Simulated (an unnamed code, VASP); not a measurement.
BN in VASP and in the unnamed code

Contents of INCAR:

```
SYSTEM = BN
ALGO = Normal
DIPOL = 0.5 0.5 0.500
EDIFF = 1E-6
ENCUT = 520
GGA = PE
IDIPOL = 3
ISIF = 2
ISMEAR = 0
IVDW = 12
LASPH = .True.
LCHARG = .True.
LDIPOL = .True.
LELF = .True.
LREAL = .False.
LVACPOTAV = .True.
LVHAR = .True.
LWAVE = .False.
NBANDS = 16
NELM = 60
PREC = Accurate
SIGMA = 0.05
```

File KPOINTS:

```
k-points
0
Gamma
  48 48 1
  0 0 0
```

File POSCAR:

```
BN
1.0
    2.5022435700      0.0000000000      0.0000000000
   -1.2511217800      2.1670064900      0.0000000000
    0.0000000000      0.0000000000     23.3753904900
B N
2 2
Direct
    0.6666666654      0.3333333333      0.4284985112
    0.3333333333      0.6666666679      0.5715071531
    0.3333333333      0.6666666679      0.4284273041
    0.0000000000      0.0000000000      0.5715670316
```

Input for the unnamed code:

```yaml
crystal:
  lattice:
    - [2.50224357, 0.0, 0.0]
    - [-1.25112178, 2.16700649, 0.0]
    - [0.0, 0.0, 23.37539049]
  atoms:
    - { symbol: B, position: [0.6666666654, 0.3333333333, 0.4284985112] }
    - { symbol: "N", position: [0.3333333333, 0.6666666679, 0.4284273041] }
    - { symbol: B, position: [0.3333333333, 0.6666666679, 0.5715071531] }
    - { symbol: "N", position: [0.0, 0.0, 0.5715670316] }
basis:
  ecutwfc: 420.0
  fft_grid_basis: typed
kpoints:
  mp_grid: { grid: [48, 48, 1] }
hamiltonian:
  xc: pbe
  dispersion: d3bj
scf:
  occupations: { method: gaussian, width: 0.05 }
output:
  forces: true
  eigenvalues: true
  band_densities:
    - { e_range: [-4.25, -3.45] }
    - { e_range: [-3.45, -2.85] }
    - { e_range: [-2.85, -2.5] }
    - { e_range: [-2.5, 0.0] }
    - { e_range: [0.0, 2.5] }
  band_residual_tolerance: 1.0e-05
  write_potential: true
  elf: true
  write_density: true
  volumetric_format: npy
efield:
  axis: 3
  dipole_correction: true
  ramp_width: 0.04
checkpoint:
  read: start.run
  write: ck
  compress: false
  write_wavefunctions: false
  write_every: 100000
```

Alike in both runs: task single point; functional PBE; dispersion D3(BJ); k mesh 48 × 48 × 1; occupations gaussian, width 0.05 eV; no spin polarisation.

|  | VASP | unnamed code |
| --- | --- | --- |
| version | VASP 6.6.1 | unnamed code |
| potentials or method | VASP PAW PBE potentials, release 64 (B, N) | scalar-relativistic, plane waves, PAW |
| plane-wave cutoff (eV) | 520 | 420 |
| valence electrons in the cell | 16 | 16 |

```tsv
	VASP	unnamed code	unnamed code less VASP
gap on the k mesh at the Fermi level (eV)	4.50	4.51	+0.007
rms of the force components (eV/Å)	0.005	0.005	0.0000
```

The unnamed code's warnings: xc potential rough in thin density.

How long it took:

- unnamed code: 33 s of wall time on 1 thread of an AMD EPYC 7R43 (Zen 3), started by `dft run input.yaml --threads 1 --pin off --max-ram 2211MiB --backend cpu --events-out ev --progress --plain --runs-dir out`.

Each run was timed once on a shared host, so it is rough. A time includes anything else that the run computed. The unnamed code was a development build.
